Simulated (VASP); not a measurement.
Set up this calculation in VASP 6.6.1, as the native input.

```
Task                   : single point
Functional             : PBEsol
Potentials or basis    : VASP PAW PBE potentials, release 64 (Ge_d)
Cutoff                 : 500 eV
k mesh                 : 12 × 12 × 12
Occupations            : gaussian, width 0.1 eV
Spin                   : no spin polarisation
Dipole correction      : no
Further INCAR settings : ALGO = Normal; EDIFF = 1e-06; NBANDS = 21
```

The structure of Ge lies in POSCAR:

```
Ge
1.0
    0.0000000000      2.8378824613      2.8378824613
    2.8378824613      0.0000000000      2.8378824613
    2.8378824613      2.8378824613      0.0000000000
Ge
2
Direct
    0.0000000000      0.0000000000      0.0000000000
    0.2500000000      0.2500000000      0.2500000000
```

The input as run:

INCAR

```
  ALGO = Normal
  EDIFF = 1E-6
  ENCUT = 500
  GGA = PS
  GGA_COMPAT = F
  ISIF = 2
  ISMEAR = 0
  LASPH = T
  LCHARG = F
  LREAL = F
  LWAVE = F
  NBANDS = 21
  NELM = 120
  PREC = Accurate
  SIGMA = 0.1
```

KPOINTS

```
k-points
0
Gamma
  12 12 12
```

Potentials or basis: VASP PAW PBE potentials, release 64 (Ge_d).

The run is started by

```bash
$ cat potpaw_PBE.64/Ge_d/POTCAR > POTCAR
$ mpirun -np 1 vasp_std > vasp.out
```

Results of the run:

```json
{
 "Pressure": "-0.5 GPa",
 "Band gap on the k mesh": "zero (filled and empty bands touch)"
}
```

Caveat: semilocal functionals underestimate gaps, and a narrow one can read as zero; the PAW data sets were made with another functional, which shifts forces and pressure a little.

It took 36 s on 1 thread of Intel Xeon 8481C (shared host), peak memory 0.2 GiB.
